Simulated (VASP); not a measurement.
# Se (P6/mmm) in VASP: further runs

The runs below take Se through single point, with LDA.

Program: VASP 6.6.1. These are calculated values, not measurements. Logs are shortened: lines on timing, memory, paths and dates and some standing lists are left out, and cuts for length are marked.

### 1 The cell of the first run

It takes space group P6/mmm (No. 191, hexagonal). Conventional cell: a = 4.654 Å, b = 4.654 Å, c = 3.105 Å, α = 90.00°, β = 90.00°, γ = 120.00°. Se (site symmetry 6/mmm) has 14 Se at 3.10 to 3.11 Å within 4.1 Å. Se (site symmetry -6m2) has 11 Se at 2.69 to 3.11 Å within 3.5 Å.

This isn't the form of Se at room conditions, which is trigonal, of chains.

### 2 Single point, LDA (19.41 Å³/atom)

Contents of INCAR:

```
PREC     = Accurate       # precision mode
ENCUT    = 520            # plane-wave cutoff, eV
EDIFF    = 1E-7           # SCF threshold, eV
ISMEAR   = -1             # smearing method
SIGMA    = 0.1            # smearing width, eV
LREAL    = False          # projectors in reciprocal space
LASPH    = True           # aspherical terms in the spheres
NELM     = 60             # most SCF steps
ALGO     = Normal         # electronic algorithm
ISIF     = 2              # what is computed and relaxed
LWAVE    = False          # write WAVECAR
LCHARG   = True           # write CHGCAR
GGA      = CA             # functional
LELF     = True           # ELF
LVHAR    = True         
NBANDS   = 16             # bands
```

Contents of KPOINTS:

```
Automatic mesh
0
Gamma
  9 9 11
```

Contents of POSCAR:

```
Se
1.0
    4.6538744582      0.0000000000      0.0000000000
   -2.3269372291      4.0303735069      0.0000000000
    0.0000000000      0.0000000000      3.1051736948
Se
3
Direct
    1.0000000000      0.0000000000      0.0000000000
    0.3333333333      0.6666666667      0.5000000000
    0.6666666667      0.3333333333      0.5000000000
```

Potentials or basis: VASP PAW LDA potentials, release 64 (Se).

Run with:

```sh
cat potpaw_LDA.64/Se/POTCAR > POTCAR
mpirun -np 1 vasp_std > vasp.out
```

OUTCAR:

```text
PREC = Accurate
   ENCUT = 520
   EDIFF = 1E-7
   ISMEAR = -1
   LREAL = False
   LASPH = True
   NELM = 60
   ISIF = 2
   GGA = CA

 ion  position               nearest neighbor table
   1  0.000  0.000  0.000-
   2  0.333  0.667  0.500-   3 2.69   3 2.69   3 2.69
   3  0.667  0.333  0.500-   2 2.69   2 2.69   2 2.69

  LATTYP: Found a hexagonal cell.
 ALAT       =     4.6538744582
 C/A-ratio  =     0.6672233475

  Lattice vectors:

 A1 = (   4.6538744582,   0.0000000000,   0.0000000000)
 A2 = (  -2.3269372291,   4.0303735069,   0.0000000000)
 A3 = (   0.0000000000,   0.0000000000,   3.1051736948)

Analysis of symmetry for initial positions (statically):
=====================================================================
 Subroutine PRICEL returns:
 Original cell was already a primitive cell.

 Routine SETGRP: Setting up the symmetry group for a
 hexagonal supercell.

 Subroutine GETGRP returns: Found 24 space group operations
 (whereof 24 operations were pure point group operations)
 out of a pool of 24 trial point group operations.

The static configuration has the point symmetry D_6h.

Analysis of symmetry for dynamics (positions and initial velocities):
=====================================================================
 Subroutine PRICEL returns:
 Original cell was already a primitive cell.

 Routine SETGRP: Setting up the symmetry group for a
 hexagonal supercell.

 Subroutine GETGRP returns: Found 24 space group operations
 (whereof 24 operations were pure point group operations)
 out of a pool of 24 trial point group operations.

The dynamic configuration has the point symmetry D_6h.

 Subroutine INISYM returns: Found 24 space group operations
 (whereof 24 operations are pure point group operations),
 and found     1 'primitive' translations

----------------------------------------------------------------------------------------

                                     Primitive cell

  volume of cell :      58.2433

  direct lattice vectors                    reciprocal lattice vectors
     4.653874458  0.000000000  0.000000000     0.214874726  0.124057981  0.000000000
    -2.326937229  4.030373507  0.000000000     0.000000000  0.248115962  0.000000000
     0.000000000  0.000000000  3.105173695     0.000000000  0.000000000  0.322043176

  length of vectors
     4.653874458  4.653874458  3.105173695     0.248115962  0.248115962  0.322043176

  position of ions in fractional coordinates (direct lattice)
     0.000000000  0.000000000  0.000000000
     0.333333333  0.666666667  0.500000000
     0.666666667  0.333333333  0.500000000

  ion indices of the primitive-cell ions
   primitive index   ion index
                 1           1
                 2           2
                 3           3

----------------------------------------------------------------------------------------

 KPOINTS: Automatic mesh

Automatic generation of k-mesh.
 Grid dimensions read from file:
 generate k-points for:    9    9   11

 Generating k-lattice:

  Cartesian coordinates                     Fractional coordinates (reciprocal lattice)
     0.023874970  0.013784220  0.000000000     0.111111111  0.000000000  0.000000000
     0.000000000  0.027568440  0.000000000     0.000000000  0.111111111  0.000000000
     0.000000000  0.000000000  0.029276652     0.000000000  0.000000000  0.090909091

  Length of vectors
     0.027568440  0.027568440  0.029276652

  Shift w.r.t. Gamma in fractional coordinates (k-lattice)
     0.000000000  0.000000000  0.000000000

 Subroutine IBZKPT returns following result:
 ===========================================

 Found     72 irreducible k-points:

 Following reciprocal coordinates:
            Coordinates               Weight
  0.000000  0.000000  0.000000      1.000000
  0.111111  0.000000  0.000000      6.000000
  0.222222  0.000000  0.000000      6.000000
  0.333333  0.000000  0.000000      6.000000
  0.444444  0.000000  0.000000      6.000000
  0.111111  0.111111  0.000000      6.000000
[... 16 lines left out ...]
  0.333333  0.222222  0.090909     24.000000
  0.333333  0.333333  0.090909      4.000000
 [... further k-points ...]
   k-points           NKPTS =     72   k-points in BZ     NKDIM =     72   number of bands    NBANDS=     16
   number of dos      NEDOS =    301   number of ions     NIONS =      3
   total plane-waves  NPLWV =  31104
   dimension x,y,z NGX =    36 NGY =   36 NGZ =   24
   dimension x,y,z NGXF=    72 NGYF=   72 NGZF=   48
   ions per type =               3
   NGX,Y,Z   is equivalent  to a cutoff of  12.86, 12.86, 12.85 a.u.
   NGXF,Y,Z  is equivalent  to a cutoff of  25.72, 25.72, 25.70 a.u.
 SYSTEM =  unknown system
   PREC   = accura    normal or accurate (medium, high low for compatibility)
   ISTART =      0    job   : 0-new  1-cont  2-samecut
   ICHARG =      2    charge: 1-file 2-atom 10-const
   ISPIN  =      1    spin polarized calculation?
   LNONCOLLINEAR =      F non collinear calculations
   LSORBIT =      F    spin-orbit coupling
   LASPH  =      T    aspherical Exc in radial PAW
   ENCUT  =  520.0 eV  38.22 Ry    6.18 a.u.   8.65  8.65  5.77*2*pi/ulx,y,z
   NELM   =     60;   NELMIN=  2; NELMDL= -5     # of ELM steps
   EDIFF  = 0.1E-06   stopping-criterion for ELM
   LREAL  =      F    real-space projection
   EDIFFG = 0.1E-05   stopping-criterion for IOM
   NSW    =      0    number of steps for IOM
   IBRION =     -1    ionic relax: 0-MD 1-quasi-New 2-CG
   NFREE  =      0    steps in history (QN), initial steepest desc. (CG)
   ISIF   =      2    stress and relaxation
   ISYM   =      2    0-nonsym 1-usesym 2-fastsym
   POTIM  = 0.5000    time-step for ionic-motion
   TEBEG  =    0.0;   TEEND  =   0.0 temperature during run
   PSTRESS=    0.0 pullay stress
   NELECT =      18.0000    total number of electrons
   NUPDOWN=      -1.0000    fix difference up-down
   EMIN   =  10.00;   EMAX   =-10.00  energy-range for DOS
   EFERMI =   0.00;   METHOD = LEGACY
   ISMEAR =    -1;   SIGMA  =   0.10  broadening in eV -4-tet -1-fermi 0-gaus
   EFERMI_NEDOS =   21; number of points for ismear=-14 and -15
   IALGO  =     38    algorithm
   IMIX   =      4    mixing-type and parameters
     AMIX     =   0.40;   BMIX     =  1.00
     AMIX_MAG =   1.60;   BMIX_MAG =  1.00
  volume/ion in A,a.u.               =      19.41       131.02
  Fermi-wavevector in a.u.,A,eV,Ry     =   1.106837  2.091619 16.668340  1.225088
  Thomas-Fermi vector in A             =   2.243343
   LORBIT       =      0    0 simple, 1 ext, 2 COOP (PROOUT), +10 PAW based schemes
   GGA     = CA    functional components
   LHFCALC =     F    Hartree Fock is set to
   AEXX    =    0.0000 exact exchange contribution
   IVDW    =     0    specifies the selected vdW correction
   LEPSILON=     F    determine dielectric tensor
   LRPA    =     F    only Hartree local field effects (RPA)
 non-spin polarized calculation
  energy-cutoff  :      520.00
  volume of cell :       58.24
 maximum number of plane-waves:      1601
 NGX is ok and might be reduce to    36

 number of electron      17.9999999 magnetization

 Free energy of the ion-electron system (eV)
  ---------------------------------------------------
  ext. energy  EPLUGINS =         0.00000000
  ---------------------------------------------------
  free energy    TOTEN  =       -11.06682280 eV

  energy without entropy =      -11.00575518  energy(sigma->0) =      -11.03628899

 E-fermi :   6.2066     XC(G=0): -10.9604

 val. band max:        6.1868340418   @ k =   0.3333   0.0000   0.0909
 cond. band min:       6.2376905862   @ k =   0.1111   0.0000   0.4545
 fundamental gap:      0.0508565445
 Fermi energy:         6.2065973092

 k-point     1 :       0.0000    0.0000    0.0000
  band No.  band energies     occupation
      1     -10.5310      2.00000
      2      -5.7012      2.00000
      3      -5.3867      2.00000
      4       0.7284      2.00000
      5       0.7284      2.00000
      6       1.5780      2.00000
[... 8 lines left out ...]
     15      17.9831      0.00000
     16      18.0527      0.00000

 k-point     2 :       0.1111    0.0000    0.0000
  band No.  band energies     occupation
      1     -10.4324      2.00000
      2      -5.8400      2.00000
      3      -5.6004      2.00000
      4       0.2423      2.00000
      5       0.5585      2.00000
      6       2.2417      2.00000
[... 8 lines left out ...]
     15      17.2923      0.00000
     16      18.0834      0.00000

 k-point     3 :       0.2222    0.0000    0.0000
  band No.  band energies     occupation
      1     -10.1389      2.00000
      2      -6.3879      2.00000
      3      -5.9510      2.00000
      4      -0.3357      2.00000
      5       0.8802      2.00000
      6       3.3419      2.00000
[... 8 lines left out ...]
     15      16.7322      0.00000
     16      17.4627      0.00000

 k-point     4 :       0.3333    0.0000    0.0000
  band No.  band energies     occupation
      1      -9.6594      2.00000
      2      -7.2526      2.00000
      3      -6.1826      2.00000
      4      -0.7408      2.00000
      5       1.7588      2.00000
      6       4.5751      2.00000
[... 8 lines left out ...]
     15      16.1893      0.00000
     16      16.7498      0.00000
[... 324 lines left out ...]
 k-point    22 :       0.2222    0.2222    0.0909
  band No.  band energies     occupation
      1      -9.2860      2.00000
      2      -7.0915      2.00000
      3      -6.8853      2.00000
      4       0.3309      2.00000
      5       1.0719      2.00000
      6       4.5965      2.00000
[... 8 lines left out ...]
     15      15.2475      0.00000
     16      16.3064      0.00000

 k-point    23 :       0.3333    0.2222    0.0909
  band No.  band energies     occupation
      1      -8.6702      2.00000
      2      -7.8311      2.00000
      3      -7.1011      2.00000
      4       0.4209      2.00000
      5       1.9937      2.00000
      6       3.5242      2.00000
[... 8 lines left out ...]
     15      14.8024      0.00000
     16      16.0235      0.00000

 k-point    24 :       0.3333    0.3333    0.0909
  band No.  band energies     occupation
      1      -8.0963      2.00000
      2      -8.0963      2.00000
      3      -7.5655      2.00000
      4       1.1022      2.00000
      5       2.3267      2.00000
      6       2.3267      2.00000
[... 8 lines left out ...]
     15      14.9260      0.00000
     16      15.9289      0.00000

 [... further k-points ...]

------------------------ aborting loop because EDIFF is reached ----------------------------------------

  FORCE on cell =-STRESS in cart. coord.  units (eV):
  Direction    XX          YY          ZZ          XY          YZ          ZX
  --------------------------------------------------------------------------------------
  -------------------------------------------------------------------------------------
  Total       -0.0721819     -0.0721819      0.2647257      0.0000000      0.0000000      0.0000000
  in kB       -1.9856052     -1.9856052      7.2821716      0.0000000      0.0000000      0.0000000
  external PRESSURE =       1.1036538 kB  Pullay stress =       0.0000000 kB

 VOLUME and BASIS-vectors are now :
 -----------------------------------------------------------------------------
  energy-cutoff  :      520.00
  volume of cell :       58.24
      direct lattice vectors                 reciprocal lattice vectors
     4.653874458  0.000000000  0.000000000     0.214874726  0.124057981  0.000000000
    -2.326937229  4.030373507  0.000000000     0.000000000  0.248115962  0.000000000
     0.000000000  0.000000000  3.105173695     0.000000000  0.000000000  0.322043176

 POSITION                                       TOTAL-FORCE (eV/Angst)
 -----------------------------------------------------------------------------------
      0.00000      0.00000      0.00000         0.000000      0.000000      0.000000
     -0.00000      2.68692      1.55259        -0.000000      0.000000     -0.000000
      2.32694      1.34346      1.55259         0.000000     -0.000000      0.000000
 -----------------------------------------------------------------------------------
    total drift:                               -0.000000      0.000000     -0.000000

  FREE ENERGIE OF THE ION-ELECTRON SYSTEM (eV)
  ---------------------------------------------------
  free  energy   TOTEN  =       -11.0668227998 eV

  energy  without entropy=      -11.0057551788  energy(sigma->0) =      -11.03628899
```

It took 36 s on 1 thread of AMD EPYC 9R45 (Zen 5), shared host; peak memory 0.15 GiB.

What came out:

- Free energy: -11.0668 eV
- Pressure: 0.1 GPa
- Band gap on the k mesh: zero (bands 9 and 10 overlap by 4.41 eV)

Stress tensor (GPa, compression positive):
```
-0.20  0.00  0.00
 0.00 -0.20  0.00
 0.00  0.00  0.73
```

### 3 Single point, LDA (20.19 Å³/atom)

This run uses another cell than the first one, of 20.19 Å³/atom.

Contents of INCAR:

```
SYSTEM = Se
PREC     = Accurate       ! precision mode
ENCUT    = 520            ! plane-wave cutoff, eV
EDIFF    = 1E-6           ! SCF threshold, eV
ISMEAR   = -1             ! smearing method
SIGMA    = 0.1            ! smearing width, eV
LREAL    = .FALSE.        ! projectors in reciprocal space
LASPH    = .TRUE.         ! aspherical terms in the spheres
NELM     = 60             ! most SCF steps
ALGO     = Normal         ! electronic algorithm
ISIF     = 2              ! what is computed and relaxed
LWAVE    = .FALSE.        ! write WAVECAR
LCHARG   = .FALSE.        ! write CHGCAR
NBANDS   = 16             ! bands
```

Contents of KPOINTS:

```
Automatic mesh
0
G
  9 9 11
  0 0 0
```

Contents of POSCAR:

```
Se
1.0
    4.7151166716      0.0000000000      0.0000000000
   -2.3575583358      4.0834108194      0.0000000000
    0.0000000000      0.0000000000      3.1460359294
Se
3
Direct
    1.0000000000      0.0000000000      0.0000000000
    0.3333333333      0.6666666667      0.5000000000
    0.6666666667      0.3333333333      0.5000000000
```

Potentials or basis: VASP PAW LDA potentials, release 64 (Se).

Run with:

```sh
cat potpaw_LDA.64/Se/POTCAR > POTCAR
mpirun -np 1 vasp_std > vasp.out
```

It took 32 s on 1 thread of AMD EPYC 9R45 (Zen 5), shared host; peak memory 0.15 GiB.

Results (log left out):

| Quantity | Value |
| --- | --- |
| Free energy | -11.0450 eV |
| Pressure | -3.0 GPa |
| Band gap on the k mesh | zero (bands 9 and 10 overlap by 4.12 eV) |

Stress tensor (GPa, compression positive):
```
-3.61  0.00  0.00
 0.00 -3.61  0.00
 0.00  0.00 -1.85
```

Levels at points of the mesh, in eV from the Fermi level:
| k point | band 5 | band 6 | band 7 | band 8 | band 9 | band 10 | band 11 | band 12 | band 13 | band 14 |
| --- | --- | --- | --- | --- | --- | --- | --- | --- | --- | --- |
| (0.00, 0.00, 0.00) | -5.22 | -4.37 | -4.37 | -1.48 | 2.22 | 2.36 | 3.32 | 3.32 | 4.98 | 10.66 |

Caveat: the cell stands under tension.

### 4 Single point, LDA (20.97 Å³/atom)

This run uses another cell than the first one, of 20.97 Å³/atom.

Contents of INCAR:

```
PREC = Accurate ; ENCUT = 520
EDIFF = 1E-6 ; ISMEAR = -1
SIGMA = 0.1 ; LREAL = F
LASPH = T ; NELM = 60
ALGO = Normal ; ISIF = 2
LWAVE = F ; LCHARG = F
GGA = CA ; NBANDS = 16
```

Contents of KPOINTS:

```
Automatic mesh
0
Gamma
  9 9 11
```

Contents of POSCAR:

```
Se
1.0
    4.7748080295      0.0000000000      0.0000000000
   -2.3874040147      4.1351050517      0.0000000000
    0.0000000000      0.0000000000      3.1858633971
Se
3
Direct
    1.0000000000      0.0000000000      0.0000000000
    0.3333333333      0.6666666667      0.5000000000
    0.6666666667      0.3333333333      0.5000000000
```

Run with:

```sh
cat potpaw_LDA.64/Se/POTCAR > POTCAR
mpirun -np 1 vasp_std > vasp.out
```

Run time: 33 s. Hardware: 1 thread of AMD EPYC 9R45 (Zen 5), shared host; peak memory 0.15 GiB.

Results (log left out):

- Free energy: -10.9824 eV
- Pressure: -5.5 GPa
- Band gap on the k mesh: zero (bands 9 and 10 overlap by 3.86 eV)

Stress tensor (GPa, compression positive):
```
-6.33  0.00  0.00
 0.00 -6.33  0.00
 0.00  0.00 -3.90
```

Levels at points of the mesh, in eV from the Fermi level:
| k point | band 5 | band 6 | band 7 | band 8 | band 9 | band 10 | band 11 | band 12 | band 13 | band 14 |
| --- | --- | --- | --- | --- | --- | --- | --- | --- | --- | --- |
| (0.00, 0.00, 0.00) | -4.97 | -4.14 | -4.14 | -1.40 | 2.09 | 2.22 | 3.14 | 3.14 | 5.10 | 10.27 |

Caveat: the cell stands under tension.

### 5 Overview

| cell | gap on the mesh (eV) | pressure (GPa) |
| --- | --- | --- |
| a = 4.654, b = 4.654, c = 3.105 Å, angles 90.0, 90.0, 120.0°, 3 atoms | none | 0.1 |
| a = 4.715, b = 4.715, c = 3.146 Å, angles 90.0, 90.0, 120.0°, 3 atoms | none | -3.0 |
| a = 4.775, b = 4.775, c = 3.186 Å, angles 90.0, 90.0, 120.0°, 3 atoms | none | -5.5 |

Alike in all rows: task single point; level LDA; potentials or basis VASP PAW LDA potentials, release 64 (Se); no spin polarisation; k mesh 9 × 9 × 11; cutoff (eV) 520; smearing fermi-dirac 0.1 eV.

Caveats: the cell stands under tension (at least some runs).

Absolute energies hang on the potentials; compare differences alone.

The gap in the log of VASP goes by the Fermi energy; the results here count the filled bands.